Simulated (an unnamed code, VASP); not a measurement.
Given: the input of a run of VASP 6.6.1 on LiBr.

The input INCAR:

```
PREC = Accurate ; ENCUT = 750
EDIFF = 1E-6 ; ISMEAR = -1
SIGMA = 0.05 ; LREAL = False
LASPH = True ; NELM = 120
ALGO = Normal ; ISIF = 2
LWAVE = False ; LCHARG = False
GGA = CA ; NBANDS = 12
GGA_COMPAT = False
```

The input KPOINTS:

```
Automatic mesh
0
Gamma
  8 8 8
```

Contents of POSCAR:

```
LiBr
1.0
    0.0000000000      2.7868469141      2.7868469141
    2.7868469141      0.0000000000      2.7868469141
    2.7868469141      2.7868469141      0.0000000000
Br Li
1 1
Direct
    0.5000000000      0.5000000000      0.5000000000
    0.0000000000      0.0000000000      0.0000000000
```

Potentials or basis: VASP PAW LDA potentials, release 64 (Br, Li_sv).

Launch:

```console
$ cat potpaw_LDA.64/Br/POTCAR potpaw_LDA.64/Li_sv/POTCAR > POTCAR
$ mpirun -np 1 vasp_std > vasp.out
```

Translate it to the unnamed code. Potentials there: unnamed-code PAW.

As run (the cutoff follows the program's own potentials):

Contents of input.yaml:

```yaml
crystal:
  lattice:
    - [0.0, 2.7868469141, 2.7868469141]
    - [2.7868469141, 0.0, 2.7868469141]
    - [2.7868469141, 2.7868469141, 0.0]
  atoms:
    - { symbol: Br, position: [0.5, 0.5, 0.5] }
    - { symbol: Li, position: [0.0, 0.0, 0.0] }
hamiltonian:
  xc: lda
  pseudopotentials: { kind: paw }
kpoints:
  mp_grid: { grid: [8, 8, 8] }
scf:
  occupations: { method: fermi_dirac, width: 0.05 }
output:
  forces: true
  stress: true
  eigenvalues: true
```

Potentials or basis: unnamed-code PAW.

Run with:

```console
$ dft run input.yaml --threads 2 --pin off --max-ram 5632MiB --backend cpu --events-out ev --progress --plain --runs-dir out
```

Both were run:

|  | VASP | unnamed code | unnamed code less VASP |
| --- | --- | --- | --- |
| gap on the k mesh at the Fermi level (eV) | 4.49 | 4.48 | -0.015 |
| least direct gap on the mesh (eV) | 4.49 | 4.48 | -0.015 |
| pressure (GPa) | -3.5 | -3.5 | +0.03 |

LDA's correlation is that of Perdew and Zunger in VASP and of Perdew and Wang (1992) in the unnamed code.

Cost of the runs:

|  | VASP | unnamed code |
| --- | --- | --- |
| wall time | not given | 0.44 s |
| run on | 1 core | 2 threads |
| processor | Intel Xeon 8259CL | Arm Neoverse V2 |
| launch command | `mpirun -np 1 vasp_std > vasp.out` | `dft run input.yaml --threads 2 --pin off --max-ram 5632MiB --backend cpu --events-out ev --progress --plain --runs-dir out` |

Each run was timed once on a host shared with other jobs, which can slow it. A run may also have computed things that aren't shown. The unnamed code was a development build. These times show the scale of the cost.
